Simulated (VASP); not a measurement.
A run of VASP 6.6.1 is set up as follows.

File INCAR:

```
SYSTEM = GaAs
ALGO     = Normal         ! electronic algorithm
EDIFF    = 1E-8           ! SCF threshold, eV
ENCUT    = 500            ! plane-wave cutoff, eV
GGA      = PE             ! functional
GGA_COMPAT= .FALSE.      
IBRION   = 8              ! ionic algorithm
ISIF     = 2              ! what is computed and relaxed
ISMEAR   = -1             ! smearing method
LASPH    = .TRUE.         ! aspherical terms in the spheres
LCHARG   = .FALSE.        ! write CHGCAR
LREAL    = .FALSE.        ! projectors in reciprocal space
LWAVE    = .FALSE.        ! write WAVECAR
NELM     = 120            ! most SCF steps
NSW      = 1              ! ionic steps
PREC     = Accurate       ! precision mode
SIGMA    = 0.1            ! smearing width, eV
```

KPOINTS

```
k-points
0
G
  7 7 7
  0 0 0
```

The input POSCAR:

```
GaAs
1.0
    0.0000000000      2.8750910000      2.8750910000
    2.8750910000      0.0000000000      2.8750910000
    2.8750910000      2.8750910000      0.0000000000
Ga As
1 1
Direct
    0.0000000000      0.0000000000      0.0000000000
    0.2500000000      0.2500000000      0.2500000000
```

Potentials or basis: VASP PAW PBE potentials, release 64 (Ga_d, As).

Launch:

```console
$ cat potpaw_PBE.64/Ga_d/POTCAR potpaw_PBE.64/As/POTCAR > POTCAR
$ mpirun -np 1 vasp_std > vasp.out
```

Problem. What does it give for the highest phonon frequency at Γ, LO-TO splitting left out?

Solution. 250 cm⁻¹.

Phonon frequencies in cm⁻¹ (negative: imaginary):
```
              q point        frequencies
(0.000, 0.000, 0.000)  0 0 0 250 250 250
```

Timing: the PBE phonon run behind this took 2.8 min of wall time on one MPI rank of Intel Xeon 8481C. The host was shared, so the time is rough.
